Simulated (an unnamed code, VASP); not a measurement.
## HfSnTeS3 in VASP and in the unnamed code

```
CELL_PARAMETERS angstrom
7.09838 0.00000 0.00000
-3.54919 6.14738 0.00000
0.00000 0.00000 5.05218
ATOMIC_POSITIONS crystal
Hf 0.33333 0.66667 0.50000
Sn 0.00000 0.00000 0.00000
Te 0.00000 0.00000 0.50000
S 0.20373 0.79627 0.00000
S 0.20373 0.40745 0.00000
S 0.59255 0.79627 0.00000
```

Alike in both runs: functional PBE; k mesh 3 × 3 × 4; occupations gaussian, width 0.1 eV; no spin polarisation.

The unnamed code relaxed the structure, and its values are those at the end. VASP's run is a single point on that final structure, the one shown.

|  | VASP | unnamed code |
| --- | --- | --- |
| version | VASP 6.6.1 | unnamed code |
| potentials or method | VASP PAW PBE potentials, release 64 (Hf_pv, Sn_d, Te, S) | scalar-relativistic, plane waves, PAW |
| plane-wave cutoff (eV) | 520 | 420 |
| valence electrons in the cell | 48 | 74 |

|  | VASP | unnamed code | unnamed code less VASP |
| --- | --- | --- | --- |
| gap on the k mesh at the Fermi level (eV) | none | none | - |
| pressure (GPa) | -0.2 | 0.0 | +0.12 |
| rms of the force components (eV/Å) | 0.007 | 0.000 | -0.0069 |

A gap of «none» marks a metal or a gap that the smearing closes. VASP's potentials hold 48 valence electrons a cell and the unnamed code's 74, so a difference there can come from the potentials and not from the codes.

Neither program's run includes spin-orbit coupling.

Time and hardware:

- unnamed code: 143 s of wall time on 1 thread of an Intel Xeon at 2.7 GHz, started by `dft run input.yaml --threads 1 --pin off --max-ram 2560MiB --backend cpu --events-out ev --progress --plain --runs-dir out`.

Each time is that of a single run on a shared host, so it is rough. The unnamed code's time covers its whole relaxation, of 12 steps. The unnamed code was a development build.
